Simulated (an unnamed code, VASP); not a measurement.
# Ti in VASP and in the unnamed code

INCAR

```
SYSTEM = Ti
PREC = Accurate
ENCUT = 500
EDIFF = 1E-7
ISMEAR = 0
SIGMA = 0.1
LREAL = .FALSE.
LASPH = .TRUE.
NELM = 120
ALGO = Normal
ISIF = 3
LWAVE = .FALSE.
LCHARG = .FALSE.
GGA = PE
IBRION = 2
NSW = 90
EDIFFG = -0.04
GGA_COMPAT = .FALSE.
NELMIN = 4
```

KPOINTS

```
Automatic mesh
0
G
  4 4 4
  0 0 0
```

The input POSCAR:

```
Ti
1.0
    0.0000000000      4.2035679256      3.1246759946
    4.0326099748      0.0000000000      3.1246759946
    4.0326099748      4.2035679256      0.0000000000
Ti
6
Direct
    0.9227000000      0.5000000000      0.5000000000
    0.5000000000      0.9227000000      0.0773000000
    0.7500000000      0.1727000000      0.3273000000
    0.1727000000      0.7500000000      0.7500000000
    0.8750000000      0.8750000000      0.1250000000
    0.1250000000      0.1250000000      0.3750000000
```

Input for the unnamed code:

```yaml
crystal:
  lattice:
    - [0.0, 4.2035679256, 3.1246759946]
    - [4.0326099748, 0.0, 3.1246759946]
    - [4.0326099748, 4.2035679256, 0.0]
  atoms:
    - { symbol: Ti, position: [0.9227, 0.5, 0.5] }
    - { symbol: Ti, position: [0.5, 0.9227, 0.0773] }
    - { symbol: Ti, position: [0.75, 0.1727, 0.3273] }
    - { symbol: Ti, position: [0.1727, 0.75, 0.75] }
    - { symbol: Ti, position: [0.875, 0.875, 0.125] }
    - { symbol: Ti, position: [0.125, 0.125, 0.375] }
basis:
  ecutwfc: 420
kpoints:
  mp_grid: { grid: [4, 4, 4] }
hamiltonian:
  xc: pbe
scf:
  occupations: { method: gaussian, width: 0.1 }
  lower_state_search: "off"
output:
  forces: true
  stress: true
  eigenvalues: true
relax:
  adjacent_minimum: "off"
  f_tol: 0.04
  max_steps: 70
  cell: { stress_tol: 0.4 }
```

Alike in both runs: task relaxation of cell and atoms; functional PBE; k mesh 4 × 4 × 4; occupations gaussian, width 0.1 eV; no spin polarisation.

|  | VASP | unnamed code |
| --- | --- | --- |
| version | VASP 6.6.1 | unnamed code |
| potentials or method | VASP PAW PBE potentials, release 64 (Ti_sv) | scalar-relativistic, plane waves, PAW |
| plane-wave cutoff (eV) | 500 | 420 |
| valence electrons in the cell | 72 | 72 |

VASP gave:

* gap on the k mesh at the Fermi level, each at its own relaxed structure (eV): none
* relaxed volume (Å³/atom): 17.16
* relaxed length of the cell vector where the two differ most in proportion (Å): 6.361

**Question.** Which values does the unnamed code return?

**Answer.** gap on the k mesh at the Fermi level, each at its own relaxed structure (eV): none; relaxed volume (Å³/atom): 17.26; relaxed length of the cell vector where the two differ most in proportion (Å): 6.376.

A gap of «none» marks a metal or a gap that the smearing closes.

The k mesh is coarse, so the values compare programs but aren't converged.
